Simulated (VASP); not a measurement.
# TePb (Fm-3m) in VASP: single point with r2SCAN

Aim: the single point of TePb with r2SCAN.

Everything below comes from runs of VASP 6.6.1. Logs are shortened: lines on timing, memory, paths and dates and some standing lists are left out, and cuts for length are marked.

## 1. The cell of the first run

Symmetry: Fm-3m, No. 225, cubic system. The conventional cell has a = 6.536 Å, b = 6.536 Å, c = 6.536 Å, α = 90.00°, β = 90.00°, γ = 90.00°. Within 4.3 Å of Pb (site symmetry m-3m) lie 6 Te at 3.27 Å. Within 4.3 Å of Te (site symmetry m-3m) lie 6 Pb at 3.27 Å.

## 2. Single point, r2SCAN

POSCAR

```
TePb
1.0
    0.0000000000      3.2679052547      3.2679052547
    3.2679052547      0.0000000000      3.2679052547
    3.2679052547      3.2679052547      0.0000000000
Pb Te
1 1
Direct
    0.0000000000      0.0000000000      0.0000000000
    0.5000000000      0.5000000000      0.5000000000
```

INCAR.step1

```
SYSTEM = TePb
PREC = Accurate
ENCUT = 550
ISMEAR = 0
SIGMA = 0.02
LREAL = .FALSE.
LASPH = .TRUE.
NELM = 120
NBANDS = 17
GGA = PE
ALGO = Normal
EDIFF = 1E-5
LWAVE = .TRUE.
LCHARG = .FALSE.
GGA_COMPAT = .FALSE.
```

INCAR.step2

```
SYSTEM = TePb
PREC = Accurate
ENCUT = 550
EDIFF = 1E-6
ISMEAR = 0
SIGMA = 0.02
LREAL = .FALSE.
LASPH = .TRUE.
NELM = 120
ALGO = Normal
ISIF = 2
LWAVE = .FALSE.
LCHARG = .FALSE.
METAGGA = R2SCAN
LMIXTAU = .TRUE.
NBANDS = 17
ISTART = 1
GGA_COMPAT = .FALSE.
```

KPOINTS

```
regular mesh
0
G
  8 8 8
  0 0 0
```

Potentials or basis: VASP PAW PBE potentials, release 64 (Pb_d, Te).

The run is started by

```console
cat potpaw_PBE.64/Pb_d/POTCAR potpaw_PBE.64/Te/POTCAR > POTCAR
cp INCAR.step1 INCAR
mpirun -np 1 vasp_std > vasp.out
cp INCAR.step2 INCAR
mpirun -np 1 vasp_std > vasp.out
```

OUTCAR:

```text
SYSTEM = TePb
   PREC = Accurate
   ENCUT = 550
   EDIFF = 1E-6
   ISMEAR = 0
   LREAL = .FALSE.
   LASPH = .TRUE.
   NELM = 120
   ISIF = 2
   METAGGA = R2SCAN
   ISTART = 1

 ion  position               nearest neighbor table
   1  0.000  0.000  0.000-   2 3.27   2 3.27   2 3.27   2 3.27   2 3.27   2 3.27
   2  0.500  0.500  0.500-   1 3.27   1 3.27   1 3.27   1 3.27   1 3.27   1 3.27

  LATTYP: Found a face centered cubic cell.
 ALAT       =     6.5358105094

  Lattice vectors:

 A1 = (   0.0000000000,   3.2679052547,   3.2679052547)
 A2 = (   3.2679052547,   0.0000000000,   3.2679052547)
 A3 = (   3.2679052547,   3.2679052547,   0.0000000000)

Analysis of symmetry for initial positions (statically):
=====================================================================
 Subroutine PRICEL returns:
 Original cell was already a primitive cell.

 Routine SETGRP: Setting up the symmetry group for a
 face centered cubic supercell.

 Subroutine GETGRP returns: Found 48 space group operations
 (whereof 48 operations were pure point group operations)
 out of a pool of 48 trial point group operations.

The static configuration has the point symmetry O_h .

Analysis of symmetry for dynamics (positions and initial velocities):
=====================================================================
 Subroutine PRICEL returns:
 Original cell was already a primitive cell.

 Routine SETGRP: Setting up the symmetry group for a
 face centered cubic supercell.

 Subroutine GETGRP returns: Found 48 space group operations
 (whereof 48 operations were pure point group operations)
 out of a pool of 48 trial point group operations.

The dynamic configuration has the point symmetry O_h .

 Subroutine INISYM returns: Found 48 space group operations
 (whereof 48 operations are pure point group operations),
 and found     1 'primitive' translations

----------------------------------------------------------------------------------------

                                     Primitive cell

  volume of cell :      69.7973

  direct lattice vectors                    reciprocal lattice vectors
     0.000000000  3.267905255  3.267905255    -0.153003212  0.153003212  0.153003212
     3.267905255  0.000000000  3.267905255     0.153003212 -0.153003212  0.153003212
     3.267905255  3.267905255  0.000000000     0.153003212  0.153003212 -0.153003212

  length of vectors
     4.621515932  4.621515932  4.621515932     0.265009337  0.265009337  0.265009337

  position of ions in fractional coordinates (direct lattice)
     0.000000000  0.000000000  0.000000000
     0.500000000  0.500000000  0.500000000

  ion indices of the primitive-cell ions
   primitive index   ion index
                 1           1
                 2           2

----------------------------------------------------------------------------------------

 KPOINTS: regular mesh

Automatic generation of k-mesh.
 Grid dimensions read from file:
 generate k-points for:    8    8    8

 Generating k-lattice:

  Cartesian coordinates                     Fractional coordinates (reciprocal lattice)
    -0.019125401  0.019125401  0.019125401     0.125000000  0.000000000  0.000000000
     0.019125401 -0.019125401  0.019125401     0.000000000  0.125000000  0.000000000
     0.019125401  0.019125401 -0.019125401     0.000000000  0.000000000  0.125000000

  Length of vectors
     0.033126167  0.033126167  0.033126167

  Shift w.r.t. Gamma in fractional coordinates (k-lattice)
     0.000000000  0.000000000  0.000000000

 Subroutine IBZKPT returns following result:
 ===========================================

 Found     29 irreducible k-points:

 Following reciprocal coordinates:
            Coordinates               Weight
  0.000000  0.000000  0.000000      1.000000
  0.125000  0.000000  0.000000      8.000000
  0.250000  0.000000  0.000000      8.000000
  0.375000  0.000000  0.000000      8.000000
  0.500000  0.000000  0.000000      4.000000
  0.125000  0.125000  0.000000      6.000000
[... 16 lines left out ...]
  0.500000  0.250000  0.125000     48.000000
 -0.375000  0.250000  0.125000     24.000000
 [... further k-points ...]
   k-points           NKPTS =     29   k-points in BZ     NKDIM =     29   number of bands    NBANDS=     17
   number of dos      NEDOS =    301   number of ions     NIONS =      2
   total plane-waves  NPLWV =  46656
   dimension x,y,z NGX =    36 NGY =   36 NGZ =   36
   dimension x,y,z NGXF=    72 NGYF=   72 NGZF=   72
   ions per type =               1   1
   NGX,Y,Z   is equivalent  to a cutoff of  12.95, 12.95, 12.95 a.u.
   NGXF,Y,Z  is equivalent  to a cutoff of  25.90, 25.90, 25.90 a.u.
 SYSTEM =  TePb
   PREC   = accura    normal or accurate (medium, high low for compatibility)
   ISTART =      1    job   : 0-new  1-cont  2-samecut
   ICHARG =      0    charge: 1-file 2-atom 10-const
   ISPIN  =      1    spin polarized calculation?
   LNONCOLLINEAR =      F non collinear calculations
   LSORBIT =      F    spin-orbit coupling
   LASPH  =      T    aspherical Exc in radial PAW
   ENCUT  =  550.0 eV  40.42 Ry    6.36 a.u.   8.84  8.84  8.84*2*pi/ulx,y,z
   NELM   =    120;   NELMIN=  2; NELMDL=  0     # of ELM steps
   EDIFF  = 0.1E-05   stopping-criterion for ELM
   LREAL  =      F    real-space projection
   EDIFFG = 0.1E-04   stopping-criterion for IOM
   NSW    =      0    number of steps for IOM
   IBRION =     -1    ionic relax: 0-MD 1-quasi-New 2-CG
   NFREE  =      0    steps in history (QN), initial steepest desc. (CG)
   ISIF   =      2    stress and relaxation
   ISYM   =      2    0-nonsym 1-usesym 2-fastsym
   POTIM  = 0.5000    time-step for ionic-motion
   TEBEG  =    0.0;   TEEND  =   0.0 temperature during run
   PSTRESS=    0.0 pullay stress
   NELECT =      20.0000    total number of electrons
   NUPDOWN=      -1.0000    fix difference up-down
   EMIN   =  10.00;   EMAX   =-10.00  energy-range for DOS
   EFERMI =   0.00;   METHOD = LEGACY
   ISMEAR =     0;   SIGMA  =   0.02  broadening in eV -4-tet -1-fermi 0-gaus
   EFERMI_NEDOS =   21; number of points for ismear=-14 and -15
   IALGO  =     38    algorithm
   IMIX   =      4    mixing-type and parameters
     AMIX     =   0.40;   BMIX     =  1.00
     AMIX_MAG =   1.60;   BMIX_MAG =  1.00
  volume/ion in A,a.u.               =      34.90       235.51
  Fermi-wavevector in a.u.,A,eV,Ry     =   1.079291  2.039565 15.849017  1.164870
  Thomas-Fermi vector in A             =   2.215253
   LORBIT       =      0    0 simple, 1 ext, 2 COOP (PROOUT), +10 PAW based schemes
   METAGGA = R2SCAN    functional components
   LHFCALC =     F    Hartree Fock is set to
   AEXX    =    0.0000 exact exchange contribution
   IVDW    =     0    specifies the selected vdW correction
   LEPSILON=     F    determine dielectric tensor
   LRPA    =     F    only Hartree local field effects (RPA)
 non-spin polarized calculation
 Gauss-broadening in eV      SIGMA  =   0.02
  energy-cutoff  :      550.00
  volume of cell :       69.80
 maximum number of plane-waves:      2085
   NGX = 17   NGY = 17   NGZ = 17

 number of electron      20.0000002 magnetization

 Free energy of the ion-electron system (eV)
  ---------------------------------------------------
  ext. energy  EPLUGINS =         0.00000000
  ---------------------------------------------------
  free energy    TOTEN  =       -82.70622986 eV

  energy without entropy =      -82.70622986  energy(sigma->0) =      -82.70622986

 E-fermi :   5.2115     XC(G=0):  -9.6523

 val. band max:        5.0660881059   @ k =   0.5000   0.0000   0.0000
 cond. band min:       6.1598197010   @ k =   0.5000   0.0000   0.0000
 fundamental gap:      1.0937315951
 Fermi energy:         5.2115234062

 k-point     1 :       0.0000    0.0000    0.0000
  band No.  band energies     occupation
      1     -12.2488      2.00000
      2     -12.2488      2.00000
      3     -12.2398      2.00000
      4     -12.2398      2.00000
      5     -12.2398      2.00000
      6      -7.1538      2.00000
[... 9 lines left out ...]
     16      11.3339      0.00000
     17      13.0062      0.00000

 k-point     2 :       0.1250    0.0000    0.0000
  band No.  band energies     occupation
      1     -12.2506      2.00000
      2     -12.2506      2.00000
      3     -12.2393      2.00000
      4     -12.2379      2.00000
      5     -12.2379      2.00000
      6      -7.0196      2.00000
[... 9 lines left out ...]
     16      11.6284      0.00000
     17      14.0045      0.00000

 k-point     3 :       0.2500    0.0000    0.0000
  band No.  band energies     occupation
      1     -12.2555      2.00000
      2     -12.2555      2.00000
      3     -12.2385      2.00000
      4     -12.2326      2.00000
      5     -12.2326      2.00000
      6      -6.6345      2.00000
[... 9 lines left out ...]
     16      12.4356      0.00000
     17      15.8274      0.00000

 k-point     4 :       0.3750    0.0000    0.0000
  band No.  band energies     occupation
      1     -12.2606      2.00000
      2     -12.2606      2.00000
      3     -12.2377      2.00000
      4     -12.2270      2.00000
      5     -12.2270      2.00000
      6      -6.0843      2.00000
[... 9 lines left out ...]
     16      13.6696      0.00000
     17      16.1943      0.00000

 k-point     5 :       0.5000    0.0000    0.0000
  band No.  band energies     occupation
      1     -12.2628      2.00000
      2     -12.2628      2.00000
      3     -12.2374      2.00000
      4     -12.2247      2.00000
      5     -12.2247      2.00000
      6      -5.7323      2.00000
[... 9 lines left out ...]
     16      14.7838      0.00000
     17      14.7838      0.00000

 k-point     6 :       0.1250    0.1250    0.0000
  band No.  band energies     occupation
      1     -12.2547      2.00000
      2     -12.2474      2.00000
      3     -12.2409      2.00000
      4     -12.2366      2.00000
      5     -12.2366      2.00000
      6      -6.9752      2.00000
[... 9 lines left out ...]
     16      12.1303      0.00000
     17      13.4122      0.00000

 k-point     7 :       0.2500    0.1250    0.0000
  band No.  band energies     occupation
      1     -12.2615      2.00000
      2     -12.2489      2.00000
      3     -12.2408      2.00000
      4     -12.2331      2.00000
      5     -12.2317      2.00000
      6      -6.6750      2.00000
[... 9 lines left out ...]
     16      12.9926      0.00000
     17      14.4963      0.00000

 k-point     8 :       0.3750    0.1250    0.0000
  band No.  band energies     occupation
      1     -12.2671      2.00000
      2     -12.2540      2.00000
      3     -12.2386      2.00000
      4     -12.2294      2.00000
      5     -12.2261      2.00000
      6      -6.1768      2.00000
[... 9 lines left out ...]
     16      14.1897      0.00000
     17      15.8479      0.00000
[... 203 lines left out ...]
      1     -12.2998      2.00000
      2     -12.2456      2.00000
      3     -12.2421      2.00000
      4     -12.2197      2.00000
      5     -12.2187      2.00000
      6      -5.5426      2.00000
[... 9 lines left out ...]
     16      15.8796      0.00000
     17      16.1714      0.00000

 k-point    20 :      -0.3750    0.3750    0.0000
  band No.  band energies     occupation
      1     -12.2920      2.00000
      2     -12.2481      2.00000
      3     -12.2402      2.00000
      4     -12.2232      2.00000
      5     -12.2203      2.00000
      6      -5.4030      2.00000
[... 9 lines left out ...]
     16      14.6855      0.00000
     17      16.5338      0.00000

 k-point    21 :       0.5000    0.5000    0.0000
  band No.  band energies     occupation
      1     -12.3067      2.00000
      2     -12.2480      2.00000
      3     -12.2390      2.00000
      4     -12.2172      2.00000
      5     -12.2172      2.00000
      6      -5.4959      2.00000
[... 9 lines left out ...]
     16      16.5064      0.00000
     17      16.5876      0.00000

 k-point    22 :       0.3750    0.2500    0.1250
  band No.  band energies     occupation
      1     -12.2693      2.00000
      2     -12.2501      2.00000
      3     -12.2406      2.00000
      4     -12.2291      2.00000
      5     -12.2280      2.00000
      6      -6.3182      2.00000
[... 9 lines left out ...]
     16      14.1912      0.00000
     17      14.5465      0.00000

 k-point    23 :       0.5000    0.2500    0.1250
  band No.  band energies     occupation
      1     -12.2744      2.00000
      2     -12.2542      2.00000
      3     -12.2373      2.00000
      4     -12.2278      2.00000
      5     -12.2243      2.00000
      6      -5.8324      2.00000
[... 9 lines left out ...]
     16      14.4551      0.00000
     17      15.6247      0.00000

 k-point    24 :      -0.3750    0.2500    0.1250
  band No.  band energies     occupation
      1     -12.2759      2.00000
      2     -12.2564      2.00000
      3     -12.2342      2.00000
      4     -12.2294      2.00000
      5     -12.2224      2.00000
      6      -5.5466      2.00000
[... 9 lines left out ...]
     16      15.3365      0.00000
     17      15.7957      0.00000

 [... further k-points ...]

------------------------ aborting loop because EDIFF is reached ----------------------------------------

  FORCE on cell =-STRESS in cart. coord.  units (eV):
  Direction    XX          YY          ZZ          XY          YZ          ZX
  --------------------------------------------------------------------------------------
  -------------------------------------------------------------------------------------
  Total       -0.0094990     -0.0094990     -0.0094990      0.0000000      0.0000000     -0.0000000
  in kB       -0.2180479     -0.2180479     -0.2180479      0.0000000      0.0000000     -0.0000000
  external PRESSURE =      -0.2180479 kB  Pullay stress =       0.0000000 kB

 VOLUME and BASIS-vectors are now :
 -----------------------------------------------------------------------------
  energy-cutoff  :      550.00
  volume of cell :       69.80
      direct lattice vectors                 reciprocal lattice vectors
     0.000000000  3.267905255  3.267905255    -0.153003212  0.153003212  0.153003212
     3.267905255  0.000000000  3.267905255     0.153003212 -0.153003212  0.153003212
     3.267905255  3.267905255  0.000000000     0.153003212  0.153003212 -0.153003212

 POSITION                                       TOTAL-FORCE (eV/Angst)
 -----------------------------------------------------------------------------------
      0.00000      0.00000      0.00000        -0.000000      0.000000      0.000000
      3.26791      3.26791      3.26791         0.000000     -0.000000     -0.000000
 -----------------------------------------------------------------------------------
    total drift:                               -0.000000      0.000000      0.000000

  FREE ENERGIE OF THE ION-ELECTRON SYSTEM (eV)
  ---------------------------------------------------
  free  energy   TOTEN  =       -82.7062298643 eV

  energy  without entropy=      -82.7062298643  energy(sigma->0) =      -82.70622986
```

It took 2.5 min on 1 thread of Intel Xeon (Emerald Rapids), shared host; peak memory 0.24 GiB.

What came out:

- Free energy: -82.7062 eV
- Pressure: 0.0 GPa
- Band gap on the k mesh: 1.09 eV

Levels at points of the mesh, in eV from the valence-band top:
```csv
k point,band 6,band 7,band 8,band 9,band 10,band 11,band 12,band 13,band 14,band 15
"(0.00, 0.00, 0.00)",-12.22,-5.72,-1.35,-1.35,-1.35,4.32,4.32,4.32,6.27,6.27
"(0.50, 0.00, 0.00)",-10.80,-8.71,-0.90,-0.90,0.00,1.09,1.51,1.51,8.91,9.61
"(0.50, 0.50, 0.00)",-10.56,-7.44,-4.41,-2.76,-2.76,3.74,5.71,5.71,6.97,10.46
```

Caveat: the PAW data sets were made with another functional, which shifts forces and pressure a little; spin-orbit coupling is left out, which moves the levels of the heavy elements.
